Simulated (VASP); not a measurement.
# Li (P-1) in VASP: electric field gradients with PBE

Aim: the electric field gradients of Li with PBE.

All numbers are computed with VASP 6.6.1; they aren't measurements. Logs are shortened: lines on timing, memory, paths and dates and some standing lists are left out, and cuts for length are marked.

### 1 The cell of the first run

The typed cell holds 2 atoms: a = 3.112 Å, b = 3.071 Å, c = 5.094 Å, α = 89.36°, β = 88.27°, γ = 118.70°.

### 2 Electric field gradients, PBE (equal xy, yz and zx shear strains of +3 %)

Contents of INCAR:

```
PREC = Accurate ; ENCUT = 520
EDIFF = 1E-8 ; ISMEAR = -1
SIGMA = 0.08 ; LREAL = F
LASPH = T ; NELM = 80
ALGO = Normal ; ISIF = 2
LWAVE = F ; LCHARG = F
GGA = PE ; LEFG = T
NBANDS = 10
```

Contents of KPOINTS:

```
Automatic mesh
0
Gamma
  15 15 8
```

Contents of POSCAR:

```
Li
1.0
    3.1110021516      0.0466650323      0.0466650323
   -1.5150879724      2.6708743784      0.0170805873
    0.0763950000      0.0763950000      5.0930000000
Li
2
Direct
    0.3333333333      0.6666666667      0.2500000000
    0.6666666667      0.3333333333      0.7500000000
```

Potentials or basis: VASP PAW PBE potentials, release 64 (Li_sv).

Command:

```console
cat potpaw_PBE.64/Li_sv/POTCAR > POTCAR
mpirun -np 1 vasp_std > vasp.out
```

OUTCAR:

```text
PREC = Accurate
   ENCUT = 520
   EDIFF = 1E-8
   ISMEAR = -1
   LREAL = F
   LASPH = T
   NELM = 80
   ISIF = 2
   GGA = PE

 ion  position               nearest neighbor table
   1  0.333  0.667  0.250-
   2  0.667  0.333  0.750-

  LATTYP: Found a triclinic cell.
 ALAT       =     3.1521462561
 B/A-ratio  =     2.3169566274
 C/A-ratio  =     0.9871693112
 COS(alpha) =     0.0012222924
 COS(beta)  =     0.5194127995
 COS(gamma) =     0.6134824164

  Lattice vectors:

 A1 = (  -1.5959141792,  -2.7175394107,  -0.0637456196)
 A2 = (  -0.0044312068,  -5.3120187891,   5.0121737931)
 A3 = (  -3.1110021516,  -0.0466650323,  -0.0466650323)

Analysis of symmetry for initial positions (statically):
=====================================================================
 Subroutine PRICEL returns:
 Original cell was already a primitive cell.

 Routine SETGRP: Setting up the symmetry group for a
 triclinic supercell.

 Subroutine GETGRP returns: Found  2 space group operations
 (whereof  2 operations were pure point group operations)
 out of a pool of  2 trial point group operations.

The static configuration has the point symmetry S_2 .

Analysis of symmetry for dynamics (positions and initial velocities):
=====================================================================
 Subroutine PRICEL returns:
 Original cell was already a primitive cell.

 Routine SETGRP: Setting up the symmetry group for a
 triclinic supercell.

 Subroutine GETGRP returns: Found  2 space group operations
 (whereof  2 operations were pure point group operations)
 out of a pool of  2 trial point group operations.

The dynamic configuration has the point symmetry S_2 .

 Subroutine INISYM returns: Found  2 space group operations
 (whereof  2 operations are pure point group operations),
 and found     1 'primitive' translations

----------------------------------------------------------------------------------------

                                     Primitive cell

  volume of cell :      42.6594

  direct lattice vectors                    reciprocal lattice vectors
     3.111002152  0.046665032  0.046665032     0.318838575  0.180913237 -0.007496277
    -1.515087972  2.670874378  0.017080587    -0.005487656  0.371331373 -0.005487656
[... 130 lines left out ...]
  energy without entropy =       -3.79428551  energy(sigma->0) =       -3.80500872

 E-fermi :   0.4822     XC(G=0):  -6.9213

 val. band max:        0.4799615116   @ k =  -0.1333  -0.2667   0.3750
 cond. band min:       0.4827144827   @ k =  -0.0000  -0.2667   0.2500
 fundamental gap:      0.0027529711
 Fermi energy:         0.4822421851

 k-point     1 :       0.0000    0.0000    0.0000
  band No.  band energies     occupation
      1     -46.1328      2.00000
      2     -46.1182      2.00000
      3      -3.0076      2.00000
      4       0.4799      1.01478
      5       3.2332      0.00000
      6      12.3111      0.00000
      7      12.7313      0.00000
      8      13.6281      0.00000
      9      14.0949      0.00000
     10      14.4009      0.00000
[... 287 lines left out ...]
 k-point    24 :       0.0000    0.1333    0.0000
  band No.  band energies     occupation
      1     -46.1306      2.00000
      2     -46.1171      2.00000
      3      -2.7293      2.00000
      4       0.8393      0.02278
      5       3.3473      0.00000
      6      10.2372      0.00000
      7      11.1317      0.00000
      8      13.6326      0.00000
      9      13.9949      0.00000
     10      14.2835      0.00000

 [... further k-points ...]

------------------------ aborting loop because EDIFF is reached ----------------------------------------

  FORCE on cell =-STRESS in cart. coord.  units (eV):
  Direction    XX          YY          ZZ          XY          YZ          ZX
  --------------------------------------------------------------------------------------
  -------------------------------------------------------------------------------------
  Total       -0.1999786     -0.1898451     -0.1878886     -0.0462469     -0.0419150     -0.0424869
  in kB       -7.5106834     -7.1300938     -7.0566130     -1.7369165     -1.5742212     -1.5956976
  external PRESSURE =      -7.2324634 kB  Pullay stress =       0.0000000 kB

 VOLUME and BASIS-vectors are now :
 -----------------------------------------------------------------------------
  energy-cutoff  :      520.00
  volume of cell :       42.66
      direct lattice vectors                 reciprocal lattice vectors
     3.111002152  0.046665032  0.046665032     0.318838575  0.180913237 -0.007496277
    -1.515087972  2.670874378  0.017080587    -0.005487656  0.371331373 -0.005487656
     0.076395000  0.076395000  5.093000000    -0.002902981 -0.002902981  0.196435018

 POSITION                                       TOTAL-FORCE (eV/Angst)
 -----------------------------------------------------------------------------------
      0.04604      1.81524      1.30019        -0.009390     -0.000168      0.001550
      1.62627      0.97870      3.85655         0.009390      0.000168     -0.001550
 -----------------------------------------------------------------------------------
    total drift:                               -0.000000      0.000000     -0.000000

  FREE ENERGIE OF THE ION-ELECTRON SYSTEM (eV)
  ---------------------------------------------------
  free  energy   TOTEN  =        -3.8157319271 eV

  energy  without entropy=       -3.7942855078  energy(sigma->0) =       -3.80500872

 Electric field gradients (V/A^2)
---------------------------------------------------------------------
 ion       V_xx      V_yy      V_zz      V_xy      V_xz      V_yz
---------------------------------------------------------------------
   1      -0.001     0.006    -0.005    -0.085    -0.037    -0.037
   2      -0.001     0.006    -0.005    -0.085    -0.037    -0.037
---------------------------------------------------------------------

 Electric field gradients after diagonalization (V/A^2)
 (convention: |V_zz| > |V_xx| > |V_yy|)
----------------------------------------------------------------------
 ion       V_xx      V_yy      V_zz     asymmetry (V_yy - V_xx)/ V_zz
----------------------------------------------------------------------
   1       0.088     0.021    -0.109       0.609
   2       0.088     0.021    -0.109       0.609
----------------------------------------------------------------------

           NMR quadrupolar parameters

 Cq : quadrupolar parameter    Cq=e*Q*V_zz/h
 eta: asymmetry parameters     (V_yy - V_xx)/ V_zz
 Q  : nuclear electric quadrupole moment in mb (millibarn)
----------------------------------------------------------------------
 ion       Cq(MHz)       eta       Q (mb)
----------------------------------------------------------------------
   1      -0.000       0.609       1.000
   2      -0.000       0.609       1.000
----------------------------------------------------------------------
```

OSZICAR:

```text
N       E                     dE             d eps       ncg     rms          rms(c)
DAV:   1     0.170773279469E+02    0.17077E+02   -0.32581E+03 18036   0.563E+02
DAV:   2    -0.110360013203E+01   -0.18181E+02   -0.17668E+02 22984   0.108E+02
DAV:   3    -0.376415041806E+01   -0.26606E+01   -0.26400E+01 29784   0.314E+01
DAV:   4    -0.381881417916E+01   -0.54664E-01   -0.54545E-01 23672   0.472E+00
DAV:   5    -0.381935920739E+01   -0.54503E-03   -0.54500E-03 24056   0.471E-01    0.352E-01
DAV:   6    -0.381692792009E+01    0.24313E-02   -0.60979E-04 32022   0.121E-01    0.199E-01
DAV:   7    -0.381573615081E+01    0.11918E-02   -0.12444E-03 35180   0.163E-01    0.361E-02
DAV:   8    -0.381573141722E+01    0.47336E-05   -0.19104E-05 20420   0.393E-02    0.244E-03
DAV:   9    -0.381573221872E+01   -0.80150E-06   -0.12305E-06 32504   0.109E-02    0.619E-04
DAV:  10    -0.381573193369E+01    0.28503E-06   -0.60121E-08 21752   0.190E-03    0.160E-04
DAV:  11    -0.381573192710E+01    0.65841E-08   -0.40104E-09 14008   0.576E-04
   1 F= -.38157319E+01 E0= -.38050087E+01  d E =-.214464E-01
```

It took 3.5 min on 1 thread of Intel Xeon Platinum 8259CL at 2.50GHz (Skylake/Cascade Lake), shared host; peak memory 0.38 GiB.

What came out:

```
Free energy                             : -3.8157 eV
Largest force                           : 0.010 eV/Å
Band gap on the k mesh                  : zero (bands 3 and 4 overlap by 4.40 eV)
Largest electric field gradient by atom : Li -0.11 V/Å²
```

Forces in eV/Å, atoms in the order of the input:
```
Li  -0.009  0.000  0.002
Li   0.009  0.000 -0.002
```

Levels at points of the mesh, in eV from the Fermi level:
```tsv
k point	band 1	band 2	band 3	band 4	band 5	band 6
(0.00, 0.00, 0.00)	-46.62	-46.60	-3.49	0.00	2.75	11.83
(0.00, 0.00, 0.50)	-46.61	-46.61	-2.40	-2.40	7.67	7.67
```

Caveat: the cell differs from its parent crystal (equal xy, yz and zx shear strains of +3 %); the cutoff is under 1.25 times the usual one of these potentials, so pressure, stress and relaxed cells hold a basis-set (Pulay) error; without QUAD_EFG the Cq values of the log hold for a quadrupole moment of 1 mb, not for the nuclei.
